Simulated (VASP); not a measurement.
# TaO4 (R-3m) in VASP: single point with PBE

Aim: the single point of TaO4 with PBE.

Program: VASP 6.6.1. These are calculated values, not measurements. Logs are shortened: lines on timing, memory, paths and dates and some standing lists are left out, and cuts for length are marked.

### 1 The cell of the first run

It takes space group R-3m (No. 166, trigonal). Conventional cell: a = 4.104 Å, b = 4.104 Å, c = 13.536 Å, α = 90.00°, β = 90.00°, γ = 120.00°. Within 2.7 Å of Ta (site symmetry -3m) lie 6 O at 2.05 Å. O (site symmetry 2/m) has 2 Ta at 2.05 Å and 6 O at 2.05 to 2.55 Å within 2.7 Å. O (site symmetry -3m) has 6 O at 2.55 Å and 6 Ta at 3.27 Å within 3.4 Å.

The cell was generated, and may not be a known phase.

### 2 Single point, PBE

The input, INCAR:

```
PREC     = Accurate       # precision mode
ENCUT    = 600            # plane-wave cutoff, eV
EDIFF    = 1E-6           # SCF threshold, eV
ISMEAR   = 0              # smearing method
SIGMA    = 0.2            # smearing width, eV
LREAL    = F              # projectors in reciprocal space
LASPH    = T              # aspherical terms in the spheres
NELM     = 120            # most SCF steps
ALGO     = Normal         # electronic algorithm
ISIF     = 2              # what is computed and relaxed
LWAVE    = F              # write WAVECAR
LCHARG   = F              # write CHGCAR
GGA      = PE             # functional
NBANDS   = 26             # bands
GGA_COMPAT= F
```

The input, KPOINTS:

```
regular mesh
0
Gamma
  4 4 4
```

The input, POSCAR:

```
TaO4
1.0
    2.0517635211      1.1845862235      4.5118963415
   -2.0517635211      1.1845862235      4.5118963415
    0.0000000000     -2.3691724402      4.5118963433
Ta O
1 4
Direct
    0.0000000000      0.0000000000      0.0000000000
    0.5000000000      0.5000000000      0.0000000000
    0.0000000000      0.5000000000      0.5000000000
    0.5000000000      0.0000000000      0.5000000000
    0.5000000000      0.5000000000      0.5000000000
```

Potentials or basis: VASP PAW PBE potentials, release 64 (Ta_pv, O).

The run is started by

```sh
$ cat potpaw_PBE.64/Ta_pv/POTCAR potpaw_PBE.64/O/POTCAR > POTCAR
$ mpirun -np 1 vasp_std > vasp.out
```

OUTCAR:

```text
PREC = Accurate
   ENCUT = 600
   EDIFF = 1E-6
   ISMEAR = 0
   LREAL = F
   LASPH = T
   NELM = 120
   ISIF = 2
   GGA = PE

 ion  position               nearest neighbor table
   1  0.000  0.000  0.000-   2 2.05   2 2.05   3 2.05   3 2.05   4 2.05   4 2.05
   2  0.500  0.500  0.000-   1 2.05   1 2.05
   3  0.000  0.500  0.500-   1 2.05   1 2.05
   4  0.500  0.000  0.500-   1 2.05   1 2.05
   5  0.500  0.500  0.500-

  LATTYP: Found a trigonal (rhomboedric) cell.
 ALAT       =     5.0960952369
 COS(alpha) =     0.6758025962

  Lattice vectors:

 A1 = (   2.0517635211,   1.1845862235,   4.5118963415)
 A2 = (  -2.0517635211,   1.1845862235,   4.5118963415)
 A3 = (   0.0000000000,  -2.3691724402,   4.5118963433)

Analysis of symmetry for initial positions (statically):
=====================================================================
 Subroutine PRICEL returns:
 Original cell was already a primitive cell.

 Routine SETGRP: Setting up the symmetry group for a
 trigonal (rhombohedral) supercell.

 Subroutine GETGRP returns: Found 12 space group operations
 (whereof 12 operations were pure point group operations)
 out of a pool of 12 trial point group operations.

The static configuration has the point symmetry D_3d.

Analysis of symmetry for dynamics (positions and initial velocities):
=====================================================================
 Subroutine PRICEL returns:
 Original cell was already a primitive cell.

 Routine SETGRP: Setting up the symmetry group for a
 trigonal (rhombohedral) supercell.

 Subroutine GETGRP returns: Found 12 space group operations
 (whereof 12 operations were pure point group operations)
 out of a pool of 12 trial point group operations.

The dynamic configuration has the point symmetry D_3d.

 Subroutine INISYM returns: Found 12 space group operations
 (whereof 12 operations are pure point group operations),
 and found     1 'primitive' translations

----------------------------------------------------------------------------------------

                                     Primitive cell

  volume of cell :      65.7967

  direct lattice vectors                    reciprocal lattice vectors
     2.051763521  1.184586223  4.511896341     0.243692801  0.140696104  0.073878766
    -2.051763521  1.184586223  4.511896341    -0.243692801  0.140696104  0.073878766
     0.000000000 -2.369172440  4.511896343     0.000000000 -0.281392209  0.073878766

  length of vectors
     5.096095237  5.096095237  5.096095237     0.290928938  0.290928938  0.290928938

  position of ions in fractional coordinates (direct lattice)
     0.000000000  0.000000000  0.000000000
     0.500000000  0.500000000  0.000000000
     1.000000000  0.500000000  0.500000000
     0.500000000  1.000000000  0.500000000
     0.500000000  0.500000000  0.500000000

  ion indices of the primitive-cell ions
   primitive index   ion index
                 1           1
                 2           2
                 3           3
                 4           4
                 5           5

----------------------------------------------------------------------------------------

 KPOINTS: regular mesh

Automatic generation of k-mesh.
 Grid dimensions read from file:
 generate k-points for:    4    4    4

 Generating k-lattice:

  Cartesian coordinates                     Fractional coordinates (reciprocal lattice)
     0.060923200  0.035174026  0.018469691     0.250000000 -0.000000000  0.000000000
    -0.060923200  0.035174026  0.018469691    -0.000000000  0.250000000  0.000000000
     0.000000000 -0.070348052  0.018469691     0.000000000  0.000000000  0.250000000

  Length of vectors
     0.072732235  0.072732235  0.072732235

  Shift w.r.t. Gamma in fractional coordinates (k-lattice)
     0.000000000  0.000000000  0.000000000

 Subroutine IBZKPT returns following result:
 ===========================================

 Found     13 irreducible k-points:

 Following reciprocal coordinates:
            Coordinates               Weight
  0.000000  0.000000  0.000000      1.000000
  0.250000 -0.000000  0.000000      6.000000
  0.500000 -0.000000  0.000000      3.000000
  0.250000  0.250000  0.000000      6.000000
  0.500000  0.250000  0.000000     12.000000
 -0.250000  0.250000  0.000000      6.000000
  0.500000  0.500000  0.000000      3.000000
  0.250000  0.250000  0.250000      2.000000
  0.500000  0.250000  0.250000      6.000000
 -0.250000  0.250000  0.250000      6.000000
  0.500000  0.500000  0.250000      6.000000
 -0.250000  0.500000  0.250000      6.000000
  0.500000  0.500000  0.500000      1.000000
   k-points           NKPTS =     13   k-points in BZ     NKDIM =     13   number of bands    NBANDS=     26
   number of dos      NEDOS =    301   number of ions     NIONS =      5
   total plane-waves  NPLWV =  74088
   dimension x,y,z NGX =    42 NGY =   42 NGZ =   42
   dimension x,y,z NGXF=    84 NGYF=   84 NGZF=   84
   ions per type =               1   4
   NGX,Y,Z   is equivalent  to a cutoff of  13.70, 13.70, 13.70 a.u.
   NGXF,Y,Z  is equivalent  to a cutoff of  27.40, 27.40, 27.40 a.u.
 SYSTEM =  unknown system
   PREC   = accura    normal or accurate (medium, high low for compatibility)
   ISTART =      0    job   : 0-new  1-cont  2-samecut
   ICHARG =      2    charge: 1-file 2-atom 10-const
   ISPIN  =      1    spin polarized calculation?
   LNONCOLLINEAR =      F non collinear calculations
   LSORBIT =      F    spin-orbit coupling
   LASPH  =      T    aspherical Exc in radial PAW
   ENCUT  =  600.0 eV  44.10 Ry    6.64 a.u.  10.18 10.18 10.18*2*pi/ulx,y,z
   NELM   =    120;   NELMIN=  2; NELMDL= -5     # of ELM steps
   EDIFF  = 0.1E-05   stopping-criterion for ELM
   LREAL  =      F    real-space projection
   EDIFFG = 0.1E-04   stopping-criterion for IOM
   NSW    =      0    number of steps for IOM
   IBRION =     -1    ionic relax: 0-MD 1-quasi-New 2-CG
   NFREE  =      0    steps in history (QN), initial steepest desc. (CG)
   ISIF   =      2    stress and relaxation
   ISYM   =      2    0-nonsym 1-usesym 2-fastsym
   POTIM  = 0.5000    time-step for ionic-motion
   TEBEG  =    0.0;   TEEND  =   0.0 temperature during run
   PSTRESS=    0.0 pullay stress
   NELECT =      35.0000    total number of electrons
   NUPDOWN=      -1.0000    fix difference up-down
   EMIN   =  10.00;   EMAX   =-10.00  energy-range for DOS
   EFERMI =   0.00;   METHOD = LEGACY
   ISMEAR =     0;   SIGMA  =   0.20  broadening in eV -4-tet -1-fermi 0-gaus
   EFERMI_NEDOS =   21; number of points for ismear=-14 and -15
   IALGO  =     38    algorithm
   IMIX   =      4    mixing-type and parameters
     AMIX     =   0.40;   BMIX     =  1.00
     AMIX_MAG =   1.60;   BMIX_MAG =  1.00
  volume/ion in A,a.u.               =      13.16        88.80
  Fermi-wavevector in a.u.,A,eV,Ry     =   1.326466  2.506657 23.939608  1.759512
  Thomas-Fermi vector in A             =   2.455851
   LORBIT       =      0    0 simple, 1 ext, 2 COOP (PROOUT), +10 PAW based schemes
   GGA     = PE    functional components
   LHFCALC =     F    Hartree Fock is set to
   AEXX    =    0.0000 exact exchange contribution
   IVDW    =     0    specifies the selected vdW correction
   LEPSILON=     F    determine dielectric tensor
   LRPA    =     F    only Hartree local field effects (RPA)
 non-spin polarized calculation
 Gauss-broadening in eV      SIGMA  =   0.20
  energy-cutoff  :      600.00
  volume of cell :       65.80
 maximum number of plane-waves:      2218
 NGX is ok and might be reduce to    42

 number of electron      35.0000001 magnetization

 Free energy of the ion-electron system (eV)
  ---------------------------------------------------
  ext. energy  EPLUGINS =         0.00000000
  ---------------------------------------------------
  free energy    TOTEN  =       -31.72174310 eV

  energy without entropy =      -31.61592998  energy(sigma->0) =      -31.66883654

 E-fermi :   1.7262     XC(G=0): -10.0289

 val. band max:        1.7240277615   @ k =  -0.2500   0.2500   0.0000
 cond. band min:       1.7299225275   @ k =   0.5000   0.2500   0.0000
 fundamental gap:      0.0058947660
 Fermi energy:         1.7261760596

 k-point     1 :       0.0000    0.0000    0.0000
  band No.  band energies     occupation
      1     -34.8485      2.00000
      2     -34.7243      2.00000
      3     -34.7243      2.00000
      4     -19.8292      2.00000
      5     -15.9449      2.00000
      6     -15.9449      2.00000
[... 18 lines left out ...]
     25       7.9405      0.00000
     26      11.8209      0.00000

 k-point     2 :       0.2500   -0.0000    0.0000
  band No.  band energies     occupation
      1     -34.8466      2.00000
      2     -34.7731      2.00000
      3     -34.7371      2.00000
      4     -19.1859      2.00000
      5     -16.5026      2.00000
      6     -15.6390      2.00000
[... 18 lines left out ...]
     25       8.9902      0.00000
     26      10.7414      0.00000

 k-point     3 :       0.5000   -0.0000    0.0000
  band No.  band energies     occupation
      1     -34.8448      2.00000
      2     -34.8210      2.00000
      3     -34.7499      2.00000
      4     -17.8351      2.00000
      5     -17.7035      2.00000
      6     -15.2988      2.00000
[... 18 lines left out ...]
     25       9.9546      0.00000
     26      12.0237      0.00000

 k-point     4 :       0.2500    0.2500    0.0000
  band No.  band energies     occupation
      1     -34.8468      2.00000
      2     -34.7730      2.00000
      3     -34.7372      2.00000
      4     -19.1799      2.00000
      5     -16.5008      2.00000
      6     -15.6412      2.00000
[... 18 lines left out ...]
     25       8.7726      0.00000
     26      10.9643      0.00000

 k-point     5 :       0.5000    0.2500    0.0000
  band No.  band energies     occupation
      1     -34.8449      2.00000
      2     -34.8033      2.00000
      3     -34.7678      2.00000
      4     -18.1503      2.00000
      5     -17.1018      2.00000
      6     -15.6976      2.00000
[... 18 lines left out ...]
     25       9.0427      0.00000
     26      11.9583      0.00000

 k-point     6 :      -0.2500    0.2500    0.0000
  band No.  band energies     occupation
      1     -34.8447      2.00000
      2     -34.8034      2.00000
      3     -34.7678      2.00000
      4     -18.1694      2.00000
      5     -17.0853      2.00000
      6     -15.6972      2.00000
[... 18 lines left out ...]
     25       9.2571      0.00000
     26      10.6908      0.00000

 k-point     7 :       0.5000    0.5000    0.0000
  band No.  band energies     occupation
      1     -34.8450      2.00000
      2     -34.8208      2.00000
      3     -34.7500      2.00000
      4     -17.7948      2.00000
      5     -17.7252      2.00000
      6     -15.3037      2.00000
[... 18 lines left out ...]
     25       9.9543      0.00000
     26      12.1862      0.00000

 k-point     8 :       0.2500    0.2500    0.2500
  band No.  band energies     occupation
      1     -34.8490      2.00000
      2     -34.7243      2.00000
      3     -34.7243      2.00000
      4     -19.8115      2.00000
      5     -15.9467      2.00000
      6     -15.9467      2.00000
[... 18 lines left out ...]
     25       7.5792      0.00000
     26      10.1094      0.00000

 k-point     9 :       0.5000    0.2500    0.2500
  band No.  band energies     occupation
      1     -34.8471      2.00000
      2     -34.7731      2.00000
      3     -34.7371      2.00000
      4     -19.1607      2.00000
      5     -16.5186      2.00000
      6     -15.6409      2.00000
[... 18 lines left out ...]
     25       7.8838      0.00000
     26      11.3330      0.00000

 k-point    10 :      -0.2500    0.2500    0.2500
  band No.  band energies     occupation
      1     -34.8449      2.00000
      2     -34.8209      2.00000
      3     -34.7499      2.00000
      4     -17.8180      2.00000
      5     -17.7113      2.00000
      6     -15.3013      2.00000
[... 18 lines left out ...]
     25       9.9542      0.00000
     26      10.9790      0.00000

 k-point    11 :       0.5000    0.5000    0.2500
  band No.  band energies     occupation
      1     -34.8472      2.00000
      2     -34.7730      2.00000
      3     -34.7372      2.00000
      4     -19.1546      2.00000
      5     -16.5170      2.00000
      6     -15.6432      2.00000
[... 18 lines left out ...]
     25       7.8608      0.00000
     26      11.3736      0.00000

 k-point    12 :      -0.2500    0.5000    0.2500
  band No.  band energies     occupation
      1     -34.8450      2.00000
      2     -34.8033      2.00000
      3     -34.7679      2.00000
      4     -18.1306      2.00000
      5     -17.1188      2.00000
      6     -15.6980      2.00000
[... 18 lines left out ...]
     25       8.9924      0.00000
     26      11.8244      0.00000

 k-point    13 :       0.5000    0.5000    0.5000
  band No.  band energies     occupation
      1     -34.8495      2.00000
      2     -34.7244      2.00000
      3     -34.7244      2.00000
      4     -19.7936      2.00000
      5     -15.9485      2.00000
      6     -15.9485      2.00000
[... 18 lines left out ...]
     25       7.0432      0.00000
     26       9.4606      0.00000

------------------------ aborting loop because EDIFF is reached ----------------------------------------

  FORCE on cell =-STRESS in cart. coord.  units (eV):
  Direction    XX          YY          ZZ          XY          YZ          ZX
  --------------------------------------------------------------------------------------
  -------------------------------------------------------------------------------------
  Total        0.0854222      0.0854222      0.1098063      0.0000000      0.0000000      0.0000000
  in kB        2.0800655      2.0800655      2.6738277      0.0000000      0.0000000      0.0000000
  external PRESSURE =       2.2779863 kB  Pullay stress =       0.0000000 kB

 VOLUME and BASIS-vectors are now :
 -----------------------------------------------------------------------------
  energy-cutoff  :      600.00
  volume of cell :       65.80
      direct lattice vectors                 reciprocal lattice vectors
     2.051763521  1.184586223  4.511896341     0.243692801  0.140696104  0.073878766
    -2.051763521  1.184586223  4.511896341    -0.243692801  0.140696104  0.073878766
     0.000000000 -2.369172440  4.511896343     0.000000000 -0.281392209  0.073878766

 POSITION                                       TOTAL-FORCE (eV/Angst)
 -----------------------------------------------------------------------------------
      0.00000      0.00000      0.00000        -0.000000      0.000000      0.000000
      0.00000      1.18459      4.51190         0.000000      0.000000     -0.000000
     -1.02588     -0.59229      4.51190        -0.000000     -0.000000     -0.000000
      1.02588     -0.59229      4.51190         0.000000      0.000000      0.000000
      0.00000      0.00000      6.76784        -0.000000      0.000000      0.000000
 -----------------------------------------------------------------------------------
    total drift:                                0.000000     -0.000000     -0.000000

  FREE ENERGIE OF THE ION-ELECTRON SYSTEM (eV)
  ---------------------------------------------------
  free  energy   TOTEN  =       -31.7217430962 eV

  energy  without entropy=      -31.6159299842  energy(sigma->0) =      -31.66883654
```

Run time: 1.7 min. Hardware: 1 thread of Intel Xeon (Emerald Rapids), shared host; peak memory 0.26 GiB.

What came out:

```
Free energy            : -31.7217 eV
Pressure               : 0.2 GPa
Band gap on the k mesh : zero (an odd number of electrons rules out a gap without spin polarisation)
```

Levels at points of the mesh, in eV from the Fermi level:
| k point | band 15 | band 16 | band 17 | band 18 | band 19 | band 20 |
| --- | --- | --- | --- | --- | --- | --- |
| (0.00, 0.00, 0.00) | -0.33 | -0.06 | -0.06 | 0.26 | 0.28 | 0.28 |
| (0.50, 0.00, 0.00) | -2.68 | -1.78 | -0.11 | 0.06 | 0.73 | 1.32 |
| (0.50, 0.50, 0.00) | -2.73 | -1.09 | -0.69 | 0.03 | 0.40 | 0.71 |
| (0.50, 0.50, 0.50) | -1.36 | -0.87 | -0.87 | 0.74 | 0.74 | 1.04 |

Caveat: the k points lie up to 0.46 Å⁻¹ apart, too coarse for converged energies and pressures of a metal; spin-orbit coupling is left out, which moves the levels of the heavy elements; an odd number of electrons without spin polarisation forces a metal; a magnetic or distorted state may lie lower.
